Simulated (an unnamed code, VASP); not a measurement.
WS2 in VASP and in the unnamed code

INCAR

```
ALGO = Normal
DIPOL = 0.5 0.5 0.386
EDIFF = 1E-7
ENCUT = 520
GGA = PE
IDIPOL = 3
ISIF = 2
ISMEAR = 0
IVDW = 12
LASPH = T
LCHARG = T
LDIPOL = T
LELF = T
LREAL = Auto
LVACPOTAV = T
LVHAR = T
LWAVE = F
NBANDS = 136
NCORE = 4
NELM = 80
PREC = Accurate
SIGMA = 0.05
```

File KPOINTS:

```
k-points
0
Gamma
  2 2 1
```

Contents of POSCAR:

```
WS2
1.0
    9.4716094029      0.0000000000      0.0000000000
   -4.7358047015      8.2026543577      0.0000000000
    0.0000000000      0.0000000000     24.7920666289
S W
18 9
Direct
    0.4444444444      0.2222222222      0.3226838698
    0.4444444444      0.5555555556      0.3226838698
    0.4444444444      0.8888888889      0.3226838698
    0.7777777778      0.2222222222      0.3226838698
    0.7777777778      0.5555555556      0.3226838698
    0.7777777778      0.8888888889      0.3226838698
    0.1111111111      0.2222222222      0.3226838698
    0.1111111111      0.5555555556      0.3226838698
    0.1111111111      0.8888888889      0.3226838698
    0.4443829645      0.2221224674      0.4497475693
    0.4443971527      0.5558197795      0.4497920312
    0.4444293411      0.8888368559      0.4499261518
    0.7778272537      0.2222428963      0.4499256178
    0.7780294815      0.5556852506      0.4498472308
    0.7777332630      0.8888356150      0.4499318740
    0.1108635414      0.2219924029      0.4498247949
    0.1111617994      0.5554793950      0.4499379344
    0.1111444281      0.8889644471      0.4499661042
    0.2220547521      0.1109696034      0.3862759533
    0.2222544531      0.4444563933      0.3862482197
    0.2221882121      0.7778076221      0.3863093502
    0.5556090133      0.1110197564      0.3862871546
    0.5555850548      0.4446510815      0.3863909742
    0.5555099358      0.7777791096      0.3862585570
    0.8888167462      0.1110819641      0.3862739224
    0.8889189612      0.4444316757      0.3862784834
    0.8889909495      0.7778322784      0.3862977594
```

Input for the unnamed code:

```yaml
crystal:
  lattice:
    - [9.4716094029, 0.0, 0.0]
    - [-4.7358047015, 8.2026543577, 0.0]
    - [0.0, 0.0, 24.7920666289]
  atoms:
    - { symbol: S, position: [0.4444444444, 0.2222222222, 0.3226838698] }
    - { symbol: S, position: [0.4444444444, 0.5555555556, 0.3226838698] }
    - { symbol: S, position: [0.4444444444, 0.8888888889, 0.3226838698] }
    - { symbol: S, position: [0.7777777778, 0.2222222222, 0.3226838698] }
    - { symbol: S, position: [0.7777777778, 0.5555555556, 0.3226838698] }
    - { symbol: S, position: [0.7777777778, 0.8888888889, 0.3226838698] }
    - { symbol: S, position: [0.1111111111, 0.2222222222, 0.3226838698] }
    - { symbol: S, position: [0.1111111111, 0.5555555556, 0.3226838698] }
    - { symbol: S, position: [0.1111111111, 0.8888888889, 0.3226838698] }
    - { symbol: W, position: [0.2220547521, 0.1109696034, 0.3862759533] }
    - { symbol: W, position: [0.2222544531, 0.4444563933, 0.3862482197] }
    - { symbol: W, position: [0.2221882121, 0.7778076221, 0.3863093502] }
    - { symbol: W, position: [0.5556090133, 0.1110197564, 0.3862871546] }
    - { symbol: W, position: [0.5555850548, 0.4446510815, 0.3863909742] }
    - { symbol: W, position: [0.5555099358, 0.7777791096, 0.386258557] }
    - { symbol: W, position: [0.8888167462, 0.1110819641, 0.3862739224] }
    - { symbol: W, position: [0.8889189612, 0.4444316757, 0.3862784834] }
    - { symbol: W, position: [0.8889909495, 0.7778322784, 0.3862977594] }
    - { symbol: S, position: [0.4443829645, 0.2221224674, 0.4497475693] }
    - { symbol: S, position: [0.4443971527, 0.5558197795, 0.4497920312] }
    - { symbol: S, position: [0.4444293411, 0.8888368559, 0.4499261518] }
    - { symbol: S, position: [0.7778272537, 0.2222428963, 0.4499256178] }
    - { symbol: S, position: [0.7780294815, 0.5556852506, 0.4498472308] }
    - { symbol: S, position: [0.777733263, 0.888835615, 0.449931874] }
    - { symbol: S, position: [0.1108635414, 0.2219924029, 0.4498247949] }
    - { symbol: S, position: [0.1111617994, 0.555479395, 0.4499379344] }
    - { symbol: S, position: [0.1111444281, 0.8889644471, 0.4499661042] }
basis:
  ecutwfc: 420
kpoints:
  mp_grid: { grid: [2, 2, 1] }
hamiltonian:
  xc: pbe
  dispersion: d3bj
scf:
  occupations: { method: gaussian, width: 0.05 }
output:
  forces: true
  eigenvalues: true
  write_density: true
  volumetric_format: npy
efield:
  axis: 3
  dipole_correction: true
  ramp_width: 0.04
```

Alike in both runs: task single point; functional PBE; dispersion D3(BJ); k mesh 2 × 2 × 1; occupations gaussian, width 0.05 eV; no spin polarisation.

|  | VASP | unnamed code |
| --- | --- | --- |
| version | VASP 6.6.1 | unnamed code |
| potentials or method | VASP PAW PBE potentials, release 64 (S, W_sv) | scalar-relativistic, plane waves, PAW |
| plane-wave cutoff (eV) | 520 | 420 |
| valence electrons in the cell | 234 | 234 |

```tsv
	VASP	unnamed code	unnamed code less VASP
gap on the k mesh at the Fermi level (eV)	1.93	1.93	-0.004
least direct gap on the mesh (eV)	1.93	1.93	-0.004
rms of the force components (eV/Å)	0.017	0.017	-0.0005
```

Spin-orbit coupling is off throughout.

Run times:

|  | VASP | unnamed code |
| --- | --- | --- |
| wall time | not given | 18 s |
| run on | 4 cores (one MPI rank each) | 4 threads |
| processor | virtual AMD Turin | Intel Xeon 6975P-C (Granite Rapids) |
| launch command | `mpirun -np 4 vasp_std > vasp.out` | `dft run input.yaml --threads 4 --pin off --max-ram 10240MiB --backend cpu --events-out ev --progress --plain --runs-dir out` |

Each run was timed once on a shared host, so it is rough. A run may also have computed things that aren't shown. The unnamed code was a development build. These times show the scale of the cost.
